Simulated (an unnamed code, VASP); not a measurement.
**Two plane-wave programs on Mg2B6Pt**

INCAR

```
SYSTEM = Mg2B6Pt
PREC = Accurate ; ENCUT = 600
EDIFF = 1E-6 ; ISMEAR = 0
SIGMA = 0.1 ; LREAL = .False.
LASPH = .True. ; NELM = 60
ALGO = Normal ; ISIF = 3
LWAVE = .False. ; LCHARG = .False.
GGA = PE ; IBRION = 2
NSW = 90 ; EDIFFG = -0.04
```

KPOINTS

```
regular mesh
0
Gamma
  6 6 6
  0 0 0
```

The input POSCAR:

```
Mg2B6Pt
1.0
    3.0330777900      1.7511482800      2.5388948200
   -3.0330777900      1.7511482800      2.5388948200
    0.0000000000     -3.5022965600      2.5388948200
Mg B Pt
2 6 1
Direct
    0.1855601300      0.1855601300      0.1855601300
    0.8144398700      0.8144398700      0.8144398700
    0.1552403900      0.8447596100      0.5000000000
    0.5000000000      0.1552403900      0.8447596100
    0.8447596100      0.5000000000      0.1552403900
    0.8447596100      0.1552403900      0.5000000000
    0.5000000000      0.8447596100      0.1552403900
    0.1552403900      0.5000000000      0.8447596100
    0.5000000000      0.5000000000      0.5000000000
```

Input for the unnamed code:

```yaml
crystal:
  lattice:
    - [3.03307779, 1.75114828, 2.53889482]
    - [-3.03307779, 1.75114828, 2.53889482]
    - [0.0, -3.50229656, 2.53889482]
  atoms:
    - { symbol: Mg, position: [0.18556013, 0.18556013, 0.18556013] }
    - { symbol: Mg, position: [0.81443987, 0.81443987, 0.81443987] }
    - { symbol: B, position: [0.15524039, 0.84475961, 0.5] }
    - { symbol: B, position: [0.5, 0.15524039, 0.84475961] }
    - { symbol: B, position: [0.84475961, 0.5, 0.15524039] }
    - { symbol: B, position: [0.84475961, 0.15524039, 0.5] }
    - { symbol: B, position: [0.5, 0.84475961, 0.15524039] }
    - { symbol: B, position: [0.15524039, 0.5, 0.84475961] }
    - { symbol: Pt, position: [0.5, 0.5, 0.5] }
basis:
  ecutwfc: 420
kpoints:
  mp_grid: { grid: [6, 6, 6] }
hamiltonian:
  xc: pbe
scf:
  occupations: { method: gaussian, width: 0.1 }
  lower_state_search: "off"
output:
  forces: true
  stress: true
  eigenvalues: true
relax:
  adjacent_minimum: "off"
  f_tol: 0.04
  max_steps: 70
  cell: { stress_tol: 0.4 }
```

Alike in both runs: task relaxation of cell and atoms; functional PBE; k mesh 6 × 6 × 6; occupations gaussian, width 0.1 eV; no spin polarisation.

|  | VASP | unnamed code |
| --- | --- | --- |
| version | VASP 6.6.1 | unnamed code |
| potentials or method | VASP PAW PBE potentials, release 64 (Mg, B, Pt), cutoff 600 eV | scalar-relativistic, plane waves, PAW |
| valence electrons in the cell | 32 | 56 |

```csv
,VASP,unnamed code,unnamed code less VASP
"gap on the k mesh at the Fermi level, each at its own relaxed structure (eV)",none,none,-
relaxed volume (Å³/atom),13.46,13.66,+0.192
relaxed length of the cell vector where the two differ most in proportion (Å),5.369,5.420,+0.0505
```

A gap of «none» marks a metal or a gap that the smearing closes. VASP's potentials hold 32 valence electrons a cell and the unnamed code's 56, so a difference there can come from the potentials and not from the codes.

Spin-orbit coupling is off throughout. Noted on VASP's run: the volume moved by over 15 %.

Time and hardware:

- unnamed code: 140 s of wall time on 1 thread of an Arm Neoverse V2, started by `dft run input.yaml --threads 1 --pin off --max-ram 2560MiB --backend cpu --events-out ev --progress --plain --runs-dir out`.

Each run was timed once on a host shared with other jobs, which can slow it. The unnamed code's time covers its whole relaxation, of 23 steps. The unnamed code was a development build. These times show the scale of the cost.
